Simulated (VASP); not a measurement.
# GeHSe2 in VASP: a series of runs

The runs below take GeHSe2 through single point, with PBE+D3(BJ).

Everything below comes from runs of VASP 6.6.1. Logs are shortened: lines on timing, memory, paths and dates and some standing lists are left out, and cuts for length are marked.

## Step 1: The cell of the first run

The cell holds a slab with vacuum, 4 atoms: a = 3.491 Å, b = 3.491 Å, c = 20.370 Å, α = 90.00°, β = 90.00°, γ = 120.00°.

## Step 2: Single point, PBE+D3(BJ), collinear spin

The input, INCAR:

```
  PREC = Accurate
  ENCUT = 410
  EDIFF = 1E-6
  ISMEAR = 0
  SIGMA = 0.1
  LREAL = F
  LASPH = T
  NELM = 200
  ALGO = Normal
  ISIF = 2
  LWAVE = F
  LCHARG = T
  ISPIN = 2
  MAGMOM = 0 0 0 1
  LORBIT = 11
  LDIPOL = T
  IDIPOL = 3
  DIPOL = 0.5 0.5 0.302
  GGA = PE
  IVDW = 12
  LELF = T
  LVHAR = T
  LVACPOTAV = T
  NBANDS = 26
  GGA_COMPAT = F
  NELMDL = -8
```

The input, KPOINTS:

```
regular mesh
0
Gamma
  9 9 1
```

The input, POSCAR:

```
GeHSe2
1.0
    3.4909736799      0.0000000000      0.0000000000
   -1.7454868399      3.0232718907      0.0000000000
    0.0000000000      0.0000000000     20.3695043831
Ge Se H
1 2 1
Direct
    0.0000000000      0.0000000000      0.2790815174
    0.3333333333      0.6666666667      0.3617910502
    0.3333333333      0.6666666667      0.1963719845
    0.5555555556      0.4444444444      0.3711187195
```

Potentials or basis: VASP PAW PBE potentials, release 64 (Ge_d, Se, H).

Command:

```
$ cat potpaw_PBE.64/Ge_d/POTCAR potpaw_PBE.64/Se/POTCAR potpaw_PBE.64/H/POTCAR > POTCAR
$ mpirun -np 1 vasp_std > vasp.out
```

OUTCAR:

```text
PREC = Accurate
   ENCUT = 410
   EDIFF = 1E-6
   ISMEAR = 0
   LREAL = F
   LASPH = T
   NELM = 200
   ISIF = 2
   ISPIN = 2
   LORBIT = 11
   GGA = PE
   IVDW = 12
   NELMDL = -8
 IVDW          = 12

 ion  position               nearest neighbor table
   1  0.000  0.000  0.279-   2 2.63   2 2.63   2 2.63   3 2.63   3 2.63   3 2.63
   2  0.333  0.667  0.362-   4 1.36   1 2.63   1 2.63   1 2.63
   3  0.333  0.667  0.196-   1 2.63   1 2.63   1 2.63
   4  0.556  0.444  0.371-   2 1.36

  LATTYP: Found a hexagonal cell.
 ALAT       =     3.4909736799
 C/A-ratio  =     5.8349063187

  Lattice vectors:

 A1 = (   3.4909736799,   0.0000000000,   0.0000000000)
 A2 = (  -1.7454868399,   3.0232718907,   0.0000000000)
 A3 = (   0.0000000000,   0.0000000000,  20.3695043831)

Analysis of symmetry for initial positions (statically):
=====================================================================
 Subroutine PRICEL returns:
 Original cell was already a primitive cell.

 Routine SETGRP: Setting up the symmetry group for a
 hexagonal supercell.

 Subroutine GETGRP returns: Found  2 space group operations
 (whereof  2 operations were pure point group operations)
 out of a pool of 24 trial point group operations.

The static configuration has the point symmetry C_1h.

Analysis of symmetry for dynamics (positions and initial velocities):
=====================================================================
 Subroutine PRICEL returns:
 Original cell was already a primitive cell.

 Routine SETGRP: Setting up the symmetry group for a
 hexagonal supercell.

 Subroutine GETGRP returns: Found  2 space group operations
 (whereof  2 operations were pure point group operations)
 out of a pool of 24 trial point group operations.

The dynamic configuration has the point symmetry C_1h.

Analysis of structural, dynamic, and magnetic symmetry:
=====================================================================
 Subroutine PRICEL returns:
 Original cell was already a primitive cell.

 Routine SETGRP: Setting up the symmetry group for a
 hexagonal supercell.

 Subroutine GETGRP returns: Found  2 space group operations
 (whereof  2 operations were pure point group operations)
 out of a pool of 24 trial point group operations.

The overall configuration has the point symmetry C_1h.

 Subroutine INISYM returns: Found  2 space group operations
 (whereof  2 operations are pure point group operations),
 and found     1 'primitive' translations

----------------------------------------------------------------------------------------

                                     Primitive cell

  volume of cell :     214.9831

  direct lattice vectors                    reciprocal lattice vectors
     3.490973680  0.000000000  0.000000000     0.286453033  0.165383736  0.000000000
    -1.745486840  3.023271891  0.000000000     0.000000000  0.330767472  0.000000000
     0.000000000  0.000000000 20.369504383     0.000000000  0.000000000  0.049092996

  length of vectors
     3.490973680  3.490973680 20.369504383     0.330767472  0.330767472  0.049092996

  position of ions in fractional coordinates (direct lattice)
     0.000000000  0.000000000  0.279081517
     0.333333333  0.666666667  0.361791050
     0.333333333  0.666666667  0.196371984
     0.555555556  0.444444444  0.371118719

  ion indices of the primitive-cell ions
   primitive index   ion index
                 1           1
                 2           2
                 3           3
                 4           4

----------------------------------------------------------------------------------------

 KPOINTS: regular mesh

Automatic generation of k-mesh.
 Grid dimensions read from file:
 generate k-points for:    9    9    1

 Generating k-lattice:

  Cartesian coordinates                     Fractional coordinates (reciprocal lattice)
     0.031828115  0.018375971  0.000000000     0.111111111  0.000000000  0.000000000
     0.000000000  0.036751941  0.000000000     0.000000000  0.111111111  0.000000000
     0.000000000  0.000000000  0.049092996     0.000000000  0.000000000  1.000000000

  Length of vectors
     0.036751941  0.036751941  0.049092996

  Shift w.r.t. Gamma in fractional coordinates (k-lattice)
     0.000000000  0.000000000  0.000000000

 Subroutine IBZKPT returns following result:
 ===========================================

 Found     25 irreducible k-points:

 Following reciprocal coordinates:
            Coordinates               Weight
  0.000000  0.000000  0.000000      1.000000
  0.111111  0.000000  0.000000      4.000000
 -0.111111  0.111111  0.000000      2.000000
  0.222222  0.000000  0.000000      4.000000
 -0.222222  0.222222  0.000000      2.000000
  0.333333  0.000000  0.000000      4.000000
[... 16 lines left out ...]
 -0.222222 -0.444444  0.000000      4.000000
  0.444444  0.333333  0.000000      4.000000
   k-points           NKPTS =     25   k-points in BZ     NKDIM =     25   number of bands    NBANDS=     26
   number of dos      NEDOS =    301   number of ions     NIONS =      4
   total plane-waves  NPLWV =  80640
   dimension x,y,z NGX =    24 NGY =   24 NGZ =  140
   dimension x,y,z NGXF=    48 NGYF=   48 NGZF=  280
   ions per type =               1   2   1
   NGX,Y,Z   is equivalent  to a cutoff of  11.43, 11.43, 11.43 a.u.
   NGXF,Y,Z  is equivalent  to a cutoff of  22.86, 22.86, 22.85 a.u.
 SYSTEM =  unknown system
   PREC   = accura    normal or accurate (medium, high low for compatibility)
   ISTART =      0    job   : 0-new  1-cont  2-samecut
   ICHARG =      2    charge: 1-file 2-atom 10-const
   ISPIN  =      2    spin polarized calculation?
   LNONCOLLINEAR =      F non collinear calculations
   LSORBIT =      F    spin-orbit coupling
   LASPH  =      T    aspherical Exc in radial PAW
   ENCUT  =  410.0 eV  30.13 Ry    5.49 a.u.   5.76  5.76 33.63*2*pi/ulx,y,z
   NELM   =    200;   NELMIN=  2; NELMDL= -8     # of ELM steps
   EDIFF  = 0.1E-05   stopping-criterion for ELM
   LREAL  =      F    real-space projection
   EDIFFG = 0.1E-04   stopping-criterion for IOM
   NSW    =      0    number of steps for IOM
   IBRION =     -1    ionic relax: 0-MD 1-quasi-New 2-CG
   NFREE  =      0    steps in history (QN), initial steepest desc. (CG)
   ISIF   =      2    stress and relaxation
   ISYM   =      2    0-nonsym 1-usesym 2-fastsym
   POTIM  = 0.5000    time-step for ionic-motion
   TEBEG  =    0.0;   TEEND  =   0.0 temperature during run
   PSTRESS=    0.0 pullay stress
   NELECT =      27.0000    total number of electrons
   NUPDOWN=      -1.0000    fix difference up-down
   EMIN   =  10.00;   EMAX   =-10.00  energy-range for DOS
   EFERMI =   0.00;   METHOD = LEGACY
   ISMEAR =     0;   SIGMA  =   0.10  broadening in eV -4-tet -1-fermi 0-gaus
   EFERMI_NEDOS =   21; number of points for ismear=-14 and -15
   IALGO  =     38    algorithm
   IMIX   =      4    mixing-type and parameters
     AMIX     =   0.40;   BMIX     =  1.00
     AMIX_MAG =   1.60;   BMIX_MAG =  1.00
  volume/ion in A,a.u.               =      53.75       362.69
  Fermi-wavevector in a.u.,A,eV,Ry     =   0.819838  1.549269  9.144941  0.672134
  Thomas-Fermi vector in A             =   1.930714
   LORBIT       =     11    0 simple, 1 ext, 2 COOP (PROOUT), +10 PAW based schemes
   GGA     = PE    functional components
   LHFCALC =     F    Hartree Fock is set to
   AEXX    =    0.0000 exact exchange contribution
   IVDW    =    12    specifies the selected vdW correction
   LEPSILON=     F    determine dielectric tensor
   LRPA    =     F    only Hartree local field effects (RPA)
 spin polarized calculation
 Gauss-broadening in eV      SIGMA  =   0.10
  energy-cutoff  :      410.00
  volume of cell :      214.98
 maximum number of plane-waves:      4072
   NGX = 11   NGY = 11   NGZ = 67

 dipolmoment           0.000000      0.000000      0.000007 electrons x Angstroem

 number of electron      26.9999968 magnetization       0.0000057

 number of electron      26.9999968 magnetization      -0.0000037

 dipolmoment           0.000000      0.000000     -0.043067 electrons x Angstroem

 Free energy of the ion-electron system (eV)
  ---------------------------------------------------
  ext. energy  EPLUGINS =         0.00000000
  ---------------------------------------------------
  free energy    TOTEN  =       -13.49277246 eV

  energy without entropy =      -13.48744717  energy(sigma->0) =      -13.49010982

 E-fermi :  -2.1747     XC(G=0):  -3.7109

 val. band max:       -2.2587459258   @ k =  -0.2222   0.2222   0.0000
 cond. band min:      -2.1122492673   @ k =   0.1111   0.0000   0.0000
 fundamental gap:      0.1464966585
 Fermi energy:        -2.1746662067

 spin component 1

 k-point     1 :       0.0000    0.0000    0.0000
  band No.  band energies     occupation
      1     -26.8382      1.00000
      2     -26.8348      1.00000
      3     -26.8207      1.00000
      4     -26.8068      1.00000
      5     -26.8048      1.00000
      6     -18.0371      1.00000
[... 661 lines left out ...]
     24       7.3740      0.00000
     25       8.1720      0.00000

 [... further k-points ...]

 spin component 2

 k-point     1 :       0.0000    0.0000    0.0000
  band No.  band energies     occupation
      1     -26.8382      1.00000
      2     -26.8348      1.00000
      3     -26.8207      1.00000
      4     -26.8068      1.00000
      5     -26.8048      1.00000
      6     -18.0371      1.00000
[... 661 lines left out ...]
     24       7.3643      0.00000
     25       8.1662      0.00000

 [... further k-points ...]

 [bands above 25 left out]

------------------------ aborting loop because EDIFF is reached ----------------------------------------

 Edisp (eV)   -0.87154

 E8    (eV) :    -0.3760

  FORCE on cell =-STRESS in cart. coord.  units (eV):
  Direction    XX          YY          ZZ          XY          YZ          ZX
  --------------------------------------------------------------------------------------
  -------------------------------------------------------------------------------------
  Total       6.01111     3.56130     5.04324    -2.12160    -0.74293     1.28679
  in kB      44.79826    26.54085    37.58515   -15.81138    -5.53671     9.58988
  external pressure =       36.31 kB  Pullay stress =        0.00 kB

 VOLUME and BASIS-vectors are now :
 -----------------------------------------------------------------------------
  energy-cutoff  :      410.00
  volume of cell :      214.98
      direct lattice vectors                 reciprocal lattice vectors
     3.490973680  0.000000000  0.000000000     0.286453033  0.165383736  0.000000000
    -1.745486840  3.023271891  0.000000000     0.000000000  0.330767472  0.000000000
     0.000000000  0.000000000 20.369504383     0.000000000  0.000000000  0.049092996

 POSITION                                       TOTAL-FORCE (eV/Angst)
 -----------------------------------------------------------------------------------
      0.00000      0.00000      5.68475        -0.521724      0.301218     -2.765211
     -0.00000      2.01551      7.36950        -2.797340      1.615045      1.652958
     -0.00000      2.01551      4.00000         0.062687     -0.036192     -0.084064
      1.16366      1.34368      7.55950         3.256378     -1.880071      1.196316
 -----------------------------------------------------------------------------------
    total drift:                               -0.000048      0.000027      0.002094

  FREE ENERGIE OF THE ION-ELECTRON SYSTEM (eV)
  ---------------------------------------------------
  free  energy   TOTEN  =       -14.3643096860 eV

  energy  without entropy=      -14.3589843926  energy(sigma->0) =      -14.36164704

 vacuum level on the upper side and lower side of the slab         2.755         3.491

 total charge

# of ion       s       p       d       tot
------------------------------------------
    1        1.252   0.917  10.073  12.242
    2        1.474   2.453   0.091   4.018
    3        1.496   2.227   0.035   3.758
    4        0.593   0.046   0.000   0.639
--------------------------------------------------
tot          4.815   5.643  10.198  20.657

 magnetization (x)

# of ion       s       p       d       tot
------------------------------------------
    1        0.000   0.000  -0.000   0.000
    2       -0.000  -0.000   0.000  -0.000
    3       -0.000  -0.000  -0.000  -0.000
    4        0.000   0.000   0.000   0.000
--------------------------------------------------
tot          0.000  -0.000   0.000  -0.000
```

It took 5.3 min on 1 thread of Oxide Virtual Turin-like, shared host; peak memory 0.38 GiB.

Results:

```
Free energy                                           : -14.3643 eV
Largest force                                         : 3.946 eV/Å
Net moment                                            : 0.00 μB per cell
Valence electrons inside the program's atomic spheres : Ge 12.24; Se 4.02, 3.76; H 0.64
Dispersion energy per atom                            : -0.218 eV
```

Forces on the atoms (eV/Å):
```
Ge  -0.522  0.301 -2.765
Se  -2.797  1.615  1.653
Se   0.063 -0.036 -0.084
H    3.256 -1.880  1.196
```

Levels at points of the mesh, in eV from the Fermi level:
Spin up:
| k point | band 10 | band 11 | band 12 | band 13 | band 14 | band 15 | band 16 | band 17 | band 18 | band 19 |
| --- | --- | --- | --- | --- | --- | --- | --- | --- | --- | --- |
| (0.00, 0.00, 0.00) | -2.57 | -0.75 | 0.21 | 0.50 | 0.54 | 2.75 | 3.86 | 3.92 | 4.42 | 5.31 |
Spin down:
```tsv
k point	band 10	band 11	band 12	band 13	band 14	band 15	band 16	band 17	band 18	band 19
(0.00, 0.00, 0.00)	-2.57	-0.75	0.21	0.50	0.54	2.75	3.86	3.92	4.42	5.30
```

## Step 3: Single point, PBE+D3(BJ), collinear spin

The input, INCAR:

```
SYSTEM = GeHSe2
PREC = Accurate
ENCUT = 410
EDIFF = 1E-6
ISMEAR = 0
SIGMA = 0.1
LREAL = .FALSE.
LASPH = .TRUE.
NELM = 200
ALGO = Normal
ISIF = 2
LWAVE = .FALSE.
LCHARG = .TRUE.
ISPIN = 2
MAGMOM = 0 0 0 1
LORBIT = 11
LDIPOL = .TRUE.
IDIPOL = 3
DIPOL = 0.5 0.5 0.340
GGA = PE
IVDW = 12
LELF = .TRUE.
LVHAR = .TRUE.
LVACPOTAV = .TRUE.
NBANDS = 26
GGA_COMPAT = .FALSE.
NELMDL = -8
```

The input, KPOINTS:

```
Automatic mesh
0
G
  9 9 1
  0 0 0
```

POSCAR, as its differences from that of step 2:

```diff
@@ -11,2 +11,2 @@
     0.3333333333      0.6666666667      0.1963719845
-    0.5555555556      0.4444444444      0.3711187195
+    1.1111111111     -0.1111111111      0.5223251476
```

Potentials or basis: VASP PAW PBE potentials, release 64 (Ge_d, Se, H).

Command:

```
$ cat potpaw_PBE.64/Ge_d/POTCAR potpaw_PBE.64/Se/POTCAR potpaw_PBE.64/H/POTCAR > POTCAR
$ mpirun -np 1 vasp_std > vasp.out
```

It took 6.1 min on 1 thread of Oxide Virtual Turin-like, shared host; peak memory 0.38 GiB.

Results (log left out):

```yaml
Free_energy: -12.9354 eV
Largest_force: 0.078 eV/Å
Band_gap_on_the_k_mesh: zero (filled and empty bands overlap)
Net_moment: 0.99 μB per cell
Site_moments: Ge -0.00; Se +0.00; H +0.38 μB
Valence_electrons_inside_the_program's_atomic_spheres: Ge 12.17; Se 3.77; H 0.38
Dispersion_energy_per_atom: -0.204 eV
```

Forces on the atoms (eV/Å):
```
Ge  -0.001  0.000  0.006
Se   0.011 -0.006 -0.050
Se  -0.005  0.003  0.078
H   -0.005  0.003 -0.034
```

Levels at points of the mesh, in eV from the Fermi level:
Spin up:
```tsv
k point	band 12	band 13	band 14	band 15	band 16	band 17
(0.00, 0.00, 0.00)	-0.45	0.57	0.57	0.76	3.99	3.99
```
Spin down:
```tsv
k point	band 11	band 12	band 13	band 14	band 15	band 16
(0.00, 0.00, 0.00)	-0.44	0.57	0.57	0.62	2.91	3.99
```

The gap in the log of VASP goes by the Fermi energy; the results here count the filled bands.